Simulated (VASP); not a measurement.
The system is Fe2O3.

```xyz
10
Lattice="2.5190 1.4543 4.5907 -2.5190 1.4543 4.5907 0.0000 -2.9087 4.5907" Properties=species:S:1:pos:R:3 pbc="T T T"
Fe    0.0000    0.0000    4.8932
Fe    0.0000    0.0000    1.9928
Fe    0.0000    0.0000    8.8788
Fe    0.0000    0.0000   11.7792
O     0.7706   -1.5740    8.0337
O    -1.7484    0.1197    8.0337
O     0.9779    1.4543    8.0337
O    -0.7706    1.5740    5.7383
O     1.7484   -0.1197    5.7383
O    -0.9779   -1.4543    5.7383
```

| Item | Value |
| --- | --- |
| Program | VASP 6.6.1 |
| Task | relaxation of cell and atoms |
| Functional | BLYP |
| Dispersion | D4 |
| Potentials or basis | VASP PAW PBE potentials, release 64 (Fe, O) |
| Cutoff | 600 eV |
| k mesh | 7 × 7 × 7 |
| Occupations | fermi-dirac, width 0.05 eV |
| Spin | collinear spin, ferromagnetic start |
| Starting moments | [3.0, 3.0, 3.0, 3.0, 0.0, 0.0, 0.0, 0.0, 0.0, 0.0] μB |

At the start: pressure -17.0 GPa; volume 10.09 Å³/atom.

Problem. Where does the relaxation end?

Solution. Over 12 steps the energy falls by 8.8 meV/atom and the volume is 8.82 Å³/atom (-12.6 %); space group R-3c (No. 167, to 0.1 Å) before and after; moment 4.00 μB per cell.

The path:
```tsv
step	energy change (eV)	largest force (eV/Å)	pressure (GPa)	volume (Å³)
1	0.0000	1.0436	-17.02	100.91
2	0.1033	0.9809	7.79	86.05
3	0.0848	1.0438	-0.54	88.74
4	0.0755	1.0239	2.45	87.72
5	-0.0602	0.2376	1.83	87.77
6	-0.0636	0.2591	1.83	87.78
7	-0.0773	0.0186	-2.37	89.08
8	-0.0791	0.0649	-1.33	88.74
9	-0.0865	0.0557	-0.05	88.24
10	-0.0866	0.0629	0.15	88.17
11	-0.0880	0.0133	0.11	88.19
12	-0.0881	0.0073	0.10	88.20
```

Final structure:
```
Fe O
1.0
     2.39835    1.38469    4.42652
    -2.39835    1.38469    4.42652
     0.00000   -2.76937    4.42652
Fe O
4 6
Direct
  0.34647 0.34647 0.34647
  0.15353 0.15353 0.15353
  0.65353 0.65353 0.65353
  0.84647 0.84647 0.84647
  0.56331 0.25000 0.93669
  0.25000 0.93669 0.56331
  0.93669 0.56331 0.25000
  0.43669 0.75000 0.06331
  0.75000 0.06331 0.43669
  0.06331 0.43669 0.75000
```

Caveat: the PAW data sets were made with another functional, which shifts forces and pressure a little; the run started ferromagnetic, and an antiferromagnetic order may lie lower in energy.

Cost: the BLYP+D4 cell relaxation behind this (10 atoms in its input) took 72 min of wall time on 4 MPI ranks of virtual AMD Turin. The command was `mpirun -np 4 vasp_std > vasp.out`. The host was shared, so the time is rough.
